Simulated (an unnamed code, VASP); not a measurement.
P in VASP and in the unnamed code

```xyz
20
Lattice="4.3740 0.0000 0.0000 0.0000 3.3130 0.0000 0.0000 0.0000 39.0758" Properties=species:S:1:pos:R:3 pbc="T T T"
P     4.0226    0.0000    8.2653
P     2.5384    1.6565    8.2653
P     1.8391    1.6565   10.4022
P     0.3479    0.0000   10.4022
P     4.0262    1.6565   13.3600
P     2.5348    0.0000   13.3600
P     1.8395    0.0000   15.5018
P     0.3475    1.6565   15.5018
P     4.0259    0.0000   18.4656
P     2.5351    1.6565   18.4656
P     1.8389    1.6565   20.6102
P     0.3481    0.0000   20.6102
P     4.0265    1.6565   23.5740
P     2.5345    0.0000   23.5740
P     1.8392    0.0000   25.7158
P     0.3478    1.6565   25.7158
P     4.0261    0.0000   28.6736
P     2.5349    1.6565   28.6736
P     1.8356    1.6565   30.8105
P     0.3514    0.0000   30.8105
```

Alike in both runs: functional PBE; dispersion D4; k mesh 8 × 10 × 1; occupations gaussian, width 0.02 eV; no spin polarisation.

The unnamed code relaxed the structure, and its values are those at the end. VASP's run is a single point on that final structure, the one shown.

```csv
,VASP,unnamed code
version,VASP 6.6.1,unnamed code
potentials or method,"VASP PAW PBE potentials, release 64 (P)","scalar-relativistic, plane waves, PAW"
plane-wave cutoff (eV),520,420
valence electrons in the cell,100,100
```

|  | VASP | unnamed code | unnamed code less VASP |
| --- | --- | --- | --- |
| gap on the k mesh at the Fermi level (eV) | none | none | - |
| rms of the force components (eV/Å) | 0.035 | 0.000 | -0.0347 |

A gap of «none» marks a metal or a gap that the smearing closes.

How long it took:

- unnamed code: 61 s of wall time on 8 threads of an AMD EPYC 7R13 (Zen 3), started by `dft run input.yaml --threads 8 --pin off --max-ram 16384MiB --backend cpu --events-out ev --progress --plain --runs-dir out`.

Each time is that of a single run on a host shared with other jobs, which can slow it. The unnamed code's time covers its whole relaxation, of 9 steps. The unnamed code was a development build. These times show the scale of the cost.
